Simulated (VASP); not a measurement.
MgS (wurtzite type), 4 atoms in the cell. Symmetry: P6_3mc, No. 186, hexagonal system. The conventional cell has a = 4.054 Å, b = 4.054 Å, c = 6.492 Å, α = 90.00°, β = 90.00°, γ = 120.00°. Mg (site symmetry 3m) has 4 S at 2.47 Å within 3.3 Å. S (site symmetry 3m) has 4 Mg at 2.47 Å within 3.3 Å. 

| Item | Value |
| --- | --- |
| Program | VASP 6.6.1 |
| Task | single point |
| Functional | PBE |
| Potentials or basis | VASP PAW PBE potentials, release 64 (Mg, S) |
| Cutoff | 520 eV |
| k mesh | 12 × 12 × 7 |
| Occupations | fermi-dirac, width 0.05 eV |
| Spin | no spin polarisation |
| Dipole correction | no |
| Further INCAR settings | ALGO = Normal; EDIFF = 1e-06; NBANDS = 16 |

Potentials or basis: VASP PAW PBE potentials, release 64 (Mg, S).

Run with:

```sh
$ cat potpaw_PBE.64/Mg/POTCAR potpaw_PBE.64/S/POTCAR > POTCAR
$ mpirun -np 1 vasp_std > vasp.out
```

Hardware: 1 thread of Intel(R) Xeon(R) 6975P-C (Granite Rapids), with other jobs on the host.

Question: Estimate the wall time of this run.

Answer: It took 49 s on 1 thread of Intel(R) Xeon(R) 6975P-C (Granite Rapids), on a shared host, peak memory 0.25 GiB. Counts: scf iterations 14, k points 76.
